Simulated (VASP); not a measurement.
Input of a VASP 6.6.1 run:

The input INCAR:

```
SYSTEM = Ta
  PREC = Accurate
  ENCUT = 600
  EDIFF = 1E-6
  ISMEAR = -1
  SIGMA = 0.1
  LREAL = .FALSE.
  LASPH = .TRUE.
  NELM = 80
  ALGO = Normal
  ISIF = 8
  LWAVE = .FALSE.
  LCHARG = .FALSE.
  GGA = PE
  IBRION = 2
  NSW = 80
  EDIFFG = -0.02
```

KPOINTS

```
regular mesh
0
G
  12 12 12
  0 0 0
```

Contents of POSCAR:

```
Ta
1.0
    3.3000000000      0.0000000000      0.0000000000
    0.0000000000      3.3000000000      0.0000000000
    0.0000000000      0.0000000000      3.3000000000
Ta
2
Direct
    0.0000000000      0.0000000000      0.0000000000
    0.5000000000      0.5000000000      0.5000000000
```

Potentials or basis: VASP PAW PBE potentials, release 64 (Ta_pv).

Launch:

```console
$ cat potpaw_PBE.64/Ta_pv/POTCAR > POTCAR
$ mpirun -np 1 vasp_std > vasp.out
```

**Question.** Predict the space group after relaxing (to 0.1 Å).

**Answer.** Im-3m (No. 229).

**Question.** What does it give for the band gap on the k mesh?

**Answer.** Zero (bands 11 and 12 overlap by 2.73 eV).

**Question.** What does it give for the relaxed volume?

**Answer.** 18.32 Å³/atom.

**Question.** Estimate the relaxed cell.

**Answer.** a = 3.321 Å, b = 3.321 Å, c = 3.321 Å, α = 90.00°, β = 90.00°, γ = 90.00°.

Final structure:
```cif
data_structure
_symmetry_space_group_name_H-M 'P 1'
_symmetry_Int_Tables_number 1
_cell_length_a 3.3212
_cell_length_b 3.3212
_cell_length_c 3.3212
_cell_angle_alpha 90.000
_cell_angle_beta 90.000
_cell_angle_gamma 90.000
_cell_volume 36.63
loop_
_atom_site_label
_atom_site_type_symbol
_atom_site_fract_x
_atom_site_fract_y
_atom_site_fract_z
_atom_site_occupancy
Ta1 Ta 0.00000 0.00000 0.00000 1
Ta2 Ta 0.50000 0.50000 0.50000 1
```

Caveat: spin-orbit coupling is left out, which moves the levels of the heavy elements.

The PBE cell relaxation behind this (2 atoms in its input) needed 63 s of wall time on one MPI rank of Intel Xeon 8481C. The host was shared with other jobs, which can slow a run.
